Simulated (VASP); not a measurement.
A run of VASP 6.6.1 is set up as follows.

The input POSCAR:

```
Cd3SI
1.0
    5.1347550000      0.0000000000      0.0000000000
    0.0000000000      5.1347550000      0.0000000000
    0.0000000000      0.0000000000      5.1347550000
Cd I S
3 1 1
Direct
    0.5150000000      0.3990000000      0.0160000000
    0.0160000000      0.5150000000      0.3990000000
    0.3990000000      0.0160000000      0.5150000000
    0.0000000000      0.0000000000      0.0000000000
    0.5360000000      0.5360000000      0.5360000000
```

The input INCAR.step1:

```
PREC = Accurate ; ENCUT = 550
ISMEAR = 0 ; SIGMA = 0.014
LREAL = F ; LASPH = T
NELM = 120 ; NBANDS = 32
GGA = PE ; ALGO = Normal
EDIFF = 1E-5 ; LWAVE = T
LCHARG = F ; GGA_COMPAT = F
```

File INCAR.step2:

```
PREC = Accurate ; ENCUT = 550
EDIFF = 1E-6 ; ISMEAR = 0
SIGMA = 0.014 ; LREAL = F
LASPH = T ; NELM = 120
ALGO = Normal ; ISIF = 2
LWAVE = F ; LCHARG = T
METAGGA = R2SCAN ; LMIXTAU = T
LELF = T ; LVHAR = T
NBANDS = 32 ; ISTART = 1
GGA_COMPAT = F
```

Contents of KPOINTS:

```
Automatic mesh
0
Gamma
  5 5 5
```

Potentials or basis: VASP PAW PBE potentials, release 64 (Cd, I, S).

Command:

```bash
$ cat potpaw_PBE.64/Cd/POTCAR potpaw_PBE.64/I/POTCAR potpaw_PBE.64/S/POTCAR > POTCAR
$ cp INCAR.step1 INCAR
$ mpirun -np 1 vasp_std > vasp.out
$ cp INCAR.step2 INCAR
$ mpirun -np 1 vasp_std > vasp.out
```

(1) Estimate the band gap on the k mesh.

(2) What does it give for the pressure?

Results:

(1) zero (an odd number of electrons rules out a gap without spin polarisation).

(2) 4.2 GPa.

Caveat: the cell stands under pressure; the PAW data sets were made with another functional, which shifts forces and pressure a little; spin-orbit coupling is left out, which moves the levels of the heavy elements.

The r2SCAN single point behind this (5 atoms in its input) took 6.7 min of wall time on one MPI rank of Intel Xeon 8481C. The host was shared with other jobs.
